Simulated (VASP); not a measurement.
# Zr3Cd2 (P2/m) in VASP: a series of runs

Zr3Cd2 is run at these levels: PBE; tasks: single point.

All numbers are computed with VASP 6.6.1; they aren't measurements. Logs are shortened: lines on timing, memory, paths and dates and some standing lists are left out, and cuts for length are marked.

## (1) The cell of the first run

The structure is monoclinic, space group P2/m (No. 10). The conventional cell has a = 5.212 Å, b = 5.595 Å, c = 5.602 Å, α = 90.00°, β = 92.58°, γ = 90.00°. Zr (site symmetry 2/m) has 6 Cd at 2.80 to 3.82 Å and 6 Zr at 2.80 to 3.96 Å within 4.0 Å. Zr (site symmetry 2/m) has 6 Zr at 2.80 to 3.96 Å and 6 Cd at 2.80 to 3.91 Å within 4.0 Å. Zr (site symmetry 2/m) has 4 Zr at 2.80 Å within 3.7 Å. Within 3.4 Å of Cd (site symmetry 2/m) lie 2 Cd at 2.61 Å. Within 3.4 Å of Cd (site symmetry 2/m) lie 2 Cd at 2.61 Å and 4 Zr at 2.80 Å.

## (2) Single point, PBE (shear of c along a, cell held: -4.5 %)

INCAR

```
  ALGO = Fast
  EDIFF = 1E-6
  ENCUT = 520
  GGA = PE
  ISIF = 2
  ISMEAR = 0
  LASPH = T
  LCHARG = F
  LREAL = F
  LWAVE = F
  NBANDS = 38
  NELM = 60
  PREC = Accurate
  SIGMA = 0.1
```

KPOINTS

```
k-points
0
Gamma
  8 6 6
```

POSCAR

```
Zr3Cd2
1.0
    5.2117885728      0.0000000000      0.0000000000
    0.0000000000      5.5945692196      0.0000000000
   -0.2518215638      0.0000000000      5.5960347513
Zr Cd
3 2
Direct
    0.0000000000      0.0000000000      0.5000000000
    0.0000000000      0.5000000000      0.0000000000
    0.0000000000      0.0000000000      0.0000000000
    0.5000000000      0.5000000000      0.5000000000
    0.0000000000      0.5000000000      0.5000000000
```

Potentials or basis: VASP PAW PBE potentials, release 64 (Zr_sv, Cd).

Started as:

```sh
cat potpaw_PBE.64/Zr_sv/POTCAR potpaw_PBE.64/Cd/POTCAR > POTCAR
mpirun -np 1 vasp_std > vasp.out
```

OUTCAR:

```text
EDIFF = 1E-6
   ENCUT = 520
   GGA = PE
   ISIF = 2
   ISMEAR = 0
   LASPH = T
   LREAL = F
   NELM = 60
   PREC = Accurate

 ion  position               nearest neighbor table
   1  0.000  0.000  0.500-   5 2.80   5 2.80   3 2.80   3 2.80   4 3.82   4 3.82   4 3.82   4 3.82

   2  0.000  0.500  0.000-   3 2.80   3 2.80   5 2.80   5 2.80   4 3.74   4 3.74
   3  0.000  0.000  0.000-   2 2.80   2 2.80   1 2.80   1 2.80
   4  0.500  0.500  0.500-   5 2.61   5 2.61   2 3.74   2 3.74   1 3.82   1 3.82   1 3.82   1 3.82

   5  0.000  0.500  0.500-   4 2.61   4 2.61   1 2.80   1 2.80   2 2.80   2 2.80

  LATTYP: Found a simple monoclinic cell.
 ALAT       =     5.2117885728
 B/A-ratio  =     1.0734451602
 C/A-ratio  =     1.0748129539
 COS(beta)  =    -0.0449545066

  Lattice vectors:

 A1 = (   5.2117885728,   0.0000000000,   0.0000000000)
 A2 = (   0.0000000000,   5.5945692196,   0.0000000000)
 A3 = (  -0.2518215638,   0.0000000000,   5.5960347513)

Analysis of symmetry for initial positions (statically):
=====================================================================
 Subroutine PRICEL returns:
 Original cell was already a primitive cell.

 Routine SETGRP: Setting up the symmetry group for a
 simple monoclinic supercell.

 Subroutine GETGRP returns: Found  4 space group operations
 (whereof  4 operations were pure point group operations)
 out of a pool of  4 trial point group operations.

The static configuration has the point symmetry C_2h.

Analysis of symmetry for dynamics (positions and initial velocities):
=====================================================================
 Subroutine PRICEL returns:
 Original cell was already a primitive cell.

 Routine SETGRP: Setting up the symmetry group for a
 simple monoclinic supercell.

 Subroutine GETGRP returns: Found  4 space group operations
 (whereof  4 operations were pure point group operations)
 out of a pool of  4 trial point group operations.

The dynamic configuration has the point symmetry C_2h.

 Subroutine INISYM returns: Found  4 space group operations
 (whereof  4 operations are pure point group operations),
 and found     1 'primitive' translations

----------------------------------------------------------------------------------------

                                     Primitive cell

  volume of cell :     163.1676

  direct lattice vectors                    reciprocal lattice vectors
     5.211788573  0.000000000  0.000000000     0.191872710  0.000000000  0.008634272
     0.000000000  5.594569220  0.000000000     0.000000000  0.178744772  0.000000000
    -0.251821564  0.000000000  5.596034751     0.000000000  0.000000000  0.178697961

  length of vectors
     5.211788573  5.594569220  5.601697871     0.192066883  0.178744772  0.178697961

  position of ions in fractional coordinates (direct lattice)
     1.000000000  0.000000000  0.500000000
     0.000000000  0.500000000  0.000000000
     0.000000000  0.000000000  0.000000000
     0.500000000  0.500000000  0.500000000
     1.000000000  0.500000000  0.500000000

  ion indices of the primitive-cell ions
   primitive index   ion index
                 1           1
                 2           2
                 3           3
                 4           4
                 5           5

----------------------------------------------------------------------------------------

 KPOINTS: k-points

Automatic generation of k-mesh.
 Grid dimensions read from file:
 generate k-points for:    8    6    6

 Generating k-lattice:

  Cartesian coordinates                     Fractional coordinates (reciprocal lattice)
     0.023984089  0.000000000  0.001079284     0.125000000  0.000000000 -0.000000000
     0.000000000  0.029790795  0.000000000     0.000000000  0.166666667  0.000000000
     0.000000000  0.000000000  0.029782994     0.000000000  0.000000000  0.166666667

  Length of vectors
     0.024008360  0.029790795  0.029782994

  Shift w.r.t. Gamma in fractional coordinates (k-lattice)
     0.000000000  0.000000000  0.000000000

 Subroutine IBZKPT returns following result:
 ===========================================

 Found    104 irreducible k-points:

 Following reciprocal coordinates:
            Coordinates               Weight
  0.000000  0.000000  0.000000      1.000000
  0.125000  0.000000  0.000000      2.000000
  0.250000  0.000000  0.000000      2.000000
  0.375000  0.000000  0.000000      2.000000
  0.500000  0.000000  0.000000      1.000000
  0.000000  0.166667  0.000000      2.000000
[... 16 lines left out ...]
  0.250000  0.000000  0.166667      2.000000
  0.375000  0.000000  0.166667      2.000000
 [... further k-points ...]
   k-points           NKPTS =    104   k-points in BZ     NKDIM =    104   number of bands    NBANDS=     38
   number of dos      NEDOS =    301   number of ions     NIONS =      5
   total plane-waves  NPLWV =  70560
   dimension x,y,z NGX =    40 NGY =   42 NGZ =   42
   dimension x,y,z NGXF=    80 NGYF=   84 NGZF=   84
   ions per type =               3   2
   NGX,Y,Z   is equivalent  to a cutoff of  12.76, 12.48, 12.46 a.u.
   NGXF,Y,Z  is equivalent  to a cutoff of  25.52, 24.96, 24.93 a.u.
 SYSTEM =  unknown system
   PREC   = accura    normal or accurate (medium, high low for compatibility)
   ISTART =      0    job   : 0-new  1-cont  2-samecut
   ICHARG =      2    charge: 1-file 2-atom 10-const
   ISPIN  =      1    spin polarized calculation?
   LNONCOLLINEAR =      F non collinear calculations
   LSORBIT =      F    spin-orbit coupling
   LASPH  =      T    aspherical Exc in radial PAW
   ENCUT  =  520.0 eV  38.22 Ry    6.18 a.u.   9.69 10.40 10.42*2*pi/ulx,y,z
   NELM   =     60;   NELMIN=  2; NELMDL= -5     # of ELM steps
   EDIFF  = 0.1E-05   stopping-criterion for ELM
   LREAL  =      F    real-space projection
   EDIFFG = 0.1E-04   stopping-criterion for IOM
   NSW    =      0    number of steps for IOM
   IBRION =     -1    ionic relax: 0-MD 1-quasi-New 2-CG
   NFREE  =      0    steps in history (QN), initial steepest desc. (CG)
   ISIF   =      2    stress and relaxation
   ISYM   =      2    0-nonsym 1-usesym 2-fastsym
   POTIM  = 0.5000    time-step for ionic-motion
   TEBEG  =    0.0;   TEEND  =   0.0 temperature during run
   PSTRESS=    0.0 pullay stress
   NELECT =      60.0000    total number of electrons
   NUPDOWN=      -1.0000    fix difference up-down
   EMIN   =  10.00;   EMAX   =-10.00  energy-range for DOS
   EFERMI =   0.00;   METHOD = LEGACY
   ISMEAR =     0;   SIGMA  =   0.10  broadening in eV -4-tet -1-fermi 0-gaus
   EFERMI_NEDOS =   21; number of points for ismear=-14 and -15
   IALGO  =     68    algorithm
   IMIX   =      4    mixing-type and parameters
     AMIX     =   0.40;   BMIX     =  1.00
     AMIX_MAG =   1.60;   BMIX_MAG =  1.00
  volume/ion in A,a.u.               =      32.63       220.22
  Fermi-wavevector in a.u.,A,eV,Ry     =   1.172863  2.216390 18.716279  1.375608
  Thomas-Fermi vector in A             =   2.309285
   LORBIT       =      0    0 simple, 1 ext, 2 COOP (PROOUT), +10 PAW based schemes
   GGA     = PE    functional components
   LHFCALC =     F    Hartree Fock is set to
   AEXX    =    0.0000 exact exchange contribution
   IVDW    =     0    specifies the selected vdW correction
   LEPSILON=     F    determine dielectric tensor
   LRPA    =     F    only Hartree local field effects (RPA)
 non-spin polarized calculation
 RMM-DIIS sequential band-by-band and
 Gauss-broadening in eV      SIGMA  =   0.10
  energy-cutoff  :      520.00
  volume of cell :      163.17
 maximum number of plane-waves:      4415
   NGX = 19   NGY = 21   NGZ = 21

 number of electron      60.0000005 magnetization

 Free energy of the ion-electron system (eV)
  ---------------------------------------------------
  ext. energy  EPLUGINS =         0.00000000
  ---------------------------------------------------
  free energy    TOTEN  =       -21.33575935 eV

  energy without entropy =      -21.31489699  energy(sigma->0) =      -21.32532817

 E-fermi :   3.5058     XC(G=0):  -9.0467

 val. band max:        3.4936156020   @ k =   0.0000   0.0000   0.1667
 cond. band min:       3.5178483541   @ k =   0.1250   0.1667   0.5000
 fundamental gap:      0.0242327521
 Fermi energy:         3.5057678161

 k-point     1 :       0.0000    0.0000    0.0000
  band No.  band energies     occupation
      1     -45.7360      2.00000
      2     -45.6982      2.00000
      3     -45.0637      2.00000
      4     -24.1561      2.00000
      5     -24.1523      2.00000
      6     -23.9077      2.00000
[... 30 lines left out ...]
     37       6.1389      0.00000
     38       6.6816      0.00000

 k-point     2 :       0.1250    0.0000    0.0000
  band No.  band energies     occupation
      1     -45.7360      2.00000
      2     -45.6982      2.00000
      3     -45.0637      2.00000
      4     -24.1561      2.00000
      5     -24.1523      2.00000
      6     -23.9080      2.00000
[... 30 lines left out ...]
     37       6.1406      0.00000
     38       6.8273      0.00000

 k-point     3 :       0.2500    0.0000    0.0000
  band No.  band energies     occupation
      1     -45.7360      2.00000
      2     -45.6982      2.00000
      3     -45.0637      2.00000
      4     -24.1560      2.00000
      5     -24.1522      2.00000
      6     -23.9086      2.00000
[... 30 lines left out ...]
     37       6.1399      0.00000
     38       6.8271      0.00000

 k-point     4 :       0.3750    0.0000    0.0000
  band No.  band energies     occupation
      1     -45.7359      2.00000
      2     -45.6981      2.00000
      3     -45.0637      2.00000
      4     -24.1559      2.00000
      5     -24.1522      2.00000
      6     -23.9092      2.00000
[... 30 lines left out ...]
     37       6.1412      0.00000
     38       6.3571      0.00000
[... 703 lines left out ...]
      4     -24.1517      2.00000
      5     -24.0675      2.00000
      6     -23.9037      2.00000
[... 30 lines left out ...]
     37       6.1531      0.00000
     38       6.6200      0.00000

 k-point    23 :       0.2500    0.0000    0.1667
  band No.  band energies     occupation
      1     -45.7316      2.00000
      2     -45.6990      2.00000
      3     -45.0678      2.00000
      4     -24.1516      2.00000
      5     -24.0674      2.00000
      6     -23.9044      2.00000
[... 30 lines left out ...]
     37       6.2835      0.00000
     38       6.4162      0.00000

 k-point    24 :       0.3750    0.0000    0.1667
  band No.  band energies     occupation
      1     -45.7315      2.00000
      2     -45.6990      2.00000
      3     -45.0678      2.00000
      4     -24.1515      2.00000
      5     -24.0673      2.00000
      6     -23.9050      2.00000
[... 30 lines left out ...]
     37       6.2247      0.00000
     38       6.4454      0.00000

 [... further k-points ...]

------------------------ aborting loop because EDIFF is reached ----------------------------------------

  FORCE on cell =-STRESS in cart. coord.  units (eV):
  Direction    XX          YY          ZZ          XY          YZ          ZX
  --------------------------------------------------------------------------------------
  -------------------------------------------------------------------------------------
  Total        0.2716044      0.1354326     -0.0197717      0.0000000      0.0000000     -0.4123571
  in kB        2.6669422      1.3298419     -0.1941424      0.0000000      0.0000000     -4.0490229
  external PRESSURE =       1.2675472 kB  Pullay stress =       0.0000000 kB

 VOLUME and BASIS-vectors are now :
 -----------------------------------------------------------------------------
  energy-cutoff  :      520.00
  volume of cell :      163.17
      direct lattice vectors                 reciprocal lattice vectors
     5.211788573  0.000000000  0.000000000     0.191872710  0.000000000  0.008634272
     0.000000000  5.594569220  0.000000000     0.000000000  0.178744772  0.000000000
    -0.251821564  0.000000000  5.596034751     0.000000000  0.000000000  0.178697961

 POSITION                                       TOTAL-FORCE (eV/Angst)
 -----------------------------------------------------------------------------------
     -0.12591      0.00000      2.79802        -0.000000      0.000000      0.000000
      0.00000      2.79728      0.00000         0.000000      0.000000      0.000000
      0.00000      0.00000      0.00000         0.000000      0.000000      0.000000
      2.47998      2.79728      2.79802        -0.000000      0.000000      0.000000
     -0.12591      2.79728      2.79802        -0.000000      0.000000      0.000000
 -----------------------------------------------------------------------------------
    total drift:                               -0.000000      0.000000     -0.000000

  FREE ENERGIE OF THE ION-ELECTRON SYSTEM (eV)
  ---------------------------------------------------
  free  energy   TOTEN  =       -21.3357593515 eV

  energy  without entropy=      -21.3148969893  energy(sigma->0) =      -21.32532817
```

Wall time 23 min (1 thread of Oxide Virtual Turin-like, shared host); peak memory 0.59 GiB.

Results:

```
Free energy            : -21.3358 eV
Pressure               : 0.1 GPa
Band gap on the k mesh : zero (bands 30 and 31 overlap by 0.88 eV)
```

Stress tensor (GPa, compression positive):
```
 0.27  0.00 -0.40
 0.00  0.13  0.00
-0.40  0.00 -0.02
```

Levels at points of the mesh, in eV from the Fermi level:
| k point | band 27 | band 28 | band 29 | band 30 | band 31 | band 32 | band 33 | band 34 |
| --- | --- | --- | --- | --- | --- | --- | --- | --- |
| (0.00, 0.00, 0.00) | -1.21 | -0.77 | -0.77 | -0.26 | -0.10 | -0.09 | 0.70 | 1.27 |
| (0.50, 0.00, 0.00) | -1.48 | -1.21 | -1.20 | 0.59 | 0.87 | 0.88 | 1.07 | 1.11 |
| (0.00, 0.50, 0.00) | -1.16 | -0.65 | -0.34 | -0.24 | 0.39 | 0.63 | 0.92 | 1.12 |
| (0.50, 0.50, 0.00) | -0.92 | -0.89 | -0.80 | 0.32 | 0.48 | 0.92 | 0.94 | 0.96 |
| (0.00, 0.00, 0.50) | -1.16 | -0.65 | -0.33 | -0.25 | 0.39 | 0.63 | 0.93 | 1.12 |
| (0.50, 0.00, 0.50) | -0.92 | -0.90 | -0.79 | 0.32 | 0.50 | 0.90 | 0.92 | 0.97 |
| (0.00, 0.50, 0.50) | -0.60 | -0.08 | -0.06 | 0.14 | 0.72 | 0.73 | 0.82 | 0.94 |
| (0.50, 0.50, 0.50) | -0.58 | -0.35 | -0.34 | 0.29 | 0.71 | 0.72 | 1.34 | 1.46 |

Caveat: the cell differs from its parent crystal (shear of c along a, cell held: -4.5 %).

## (3) Single point, PBE (shear of c along a, cell held: +4.5 %)

INCAR

```
SYSTEM = Zr3Cd2
ALGO     = Fast           ! electronic algorithm
EDIFF    = 1E-6           ! SCF threshold, eV
ENCUT    = 520            ! plane-wave cutoff, eV
GGA      = PE             ! functional
ISIF     = 2              ! what is computed and relaxed
ISMEAR   = 0              ! smearing method
LASPH    = .True.         ! aspherical terms in the spheres
LCHARG   = .False.        ! write CHGCAR
LREAL    = .False.        ! projectors in reciprocal space
LWAVE    = .False.        ! write WAVECAR
NBANDS   = 38             ! bands
NELM     = 80             ! most SCF steps
PREC     = Accurate       ! precision mode
SIGMA    = 0.1            ! smearing width, eV
```

KPOINTS

```
k-points
0
Gamma
  8 6 6
  0 0 0
```

Changes to POSCAR since step 2:

```diff
@@ -4,3 +4,3 @@
     0.0000000000      5.5945692196      0.0000000000
-   -0.2518215638      0.0000000000      5.5960347513
+    0.2518215638      0.0000000000      5.5960347513
 Zr Cd
```

Potentials or basis: VASP PAW PBE potentials, release 64 (Zr_sv, Cd).

Started as:

```sh
cat potpaw_PBE.64/Zr_sv/POTCAR potpaw_PBE.64/Cd/POTCAR > POTCAR
mpirun -np 1 vasp_std > vasp.out
```

Run time: 26 min. Hardware: 1 thread of Oxide Virtual Turin-like, shared host; peak memory 0.59 GiB.

It converged, with:

```
Free energy            : -21.3358 eV
Pressure               : 0.1 GPa
Band gap on the k mesh : zero (bands 30 and 31 overlap by 0.88 eV)
```

Stress tensor (GPa, compression positive):
```
 0.27  0.00  0.40
 0.00  0.13  0.00
 0.40  0.00 -0.02
```

Levels at points of the mesh, in eV from the Fermi level:
```tsv
k point	band 28	band 29	band 30	band 31	band 32	band 33
(0.00, 0.00, 0.00)	-0.77	-0.77	-0.26	-0.10	-0.09	0.70
(0.50, 0.00, 0.00)	-1.21	-1.20	0.59	0.87	0.88	1.07
(0.00, 0.50, 0.00)	-0.65	-0.34	-0.24	0.39	0.63	0.92
(0.50, 0.50, 0.00)	-0.89	-0.80	0.32	0.48	0.92	0.94
(0.00, 0.00, 0.50)	-0.65	-0.33	-0.25	0.39	0.63	0.93
(0.50, 0.00, 0.50)	-0.90	-0.79	0.32	0.50	0.90	0.92
(0.00, 0.50, 0.50)	-0.08	-0.06	0.14	0.72	0.73	0.82
(0.50, 0.50, 0.50)	-0.35	-0.34	0.29	0.71	0.72	1.34
```

Caveat: the cell differs from its parent crystal (shear of c along a, cell held: +4.5 %).

The gap in the log of VASP goes by the Fermi energy; the results here count the filled bands.